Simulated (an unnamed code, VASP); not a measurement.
Al3BP4 in VASP and in the unnamed code

```
B P Al
1.0
     5.20244    0.00000    0.00000
     0.00000    5.20244    0.00000
     0.00000    0.00000    5.20244
B P Al
1 4 3
Direct
  0.00000 0.00000 0.00000
  0.22680 0.22680 0.22680
  0.77320 0.77320 0.22680
  0.77320 0.22680 0.77320
  0.22680 0.77320 0.77320
  0.50000 0.50000 0.00000
  0.50000 0.00000 0.50000
  0.00000 0.50000 0.50000
```

Alike in both runs: task single point; functional r2SCAN; k mesh 4 × 4 × 4; no spin polarisation.

|  | VASP | unnamed code |
| --- | --- | --- |
| version | VASP 6.6.1 | unnamed code |
| potentials or method | VASP PAW PBE potentials, release 64 (B, P, Al) | plane waves, PAW |
| plane-wave cutoff (eV) | 520 | 500 |
| occupations | gaussian, width 0.01 eV | fixed |
| valence electrons in the cell | 32 | 32 |

|  | VASP | unnamed code | unnamed code less VASP |
| --- | --- | --- | --- |
| gap on the k mesh at the Fermi level (eV) | 1.37 | 1.36 | -0.009 |
| pressure (GPa) | 3.0 | 3.4 | +0.37 |
| rms of the force components (eV/Å) | 0.011 | 0.018 | +0.0069 |

VASP's potentials were made for PBE, not for r2SCAN.

Cost of the runs:

- unnamed code: 4.3 s of wall time on 2 threads of an Arm Neoverse V1, started by `dft run input.yaml --threads 2 --pin off --max-ram 3686MiB --backend cpu --events-out ev --progress --plain --runs-dir out`.

Each time is that of a single run on a shared host, so it is rough. A time includes anything else that the run computed. The unnamed code was a development build. These times show the scale of the cost.
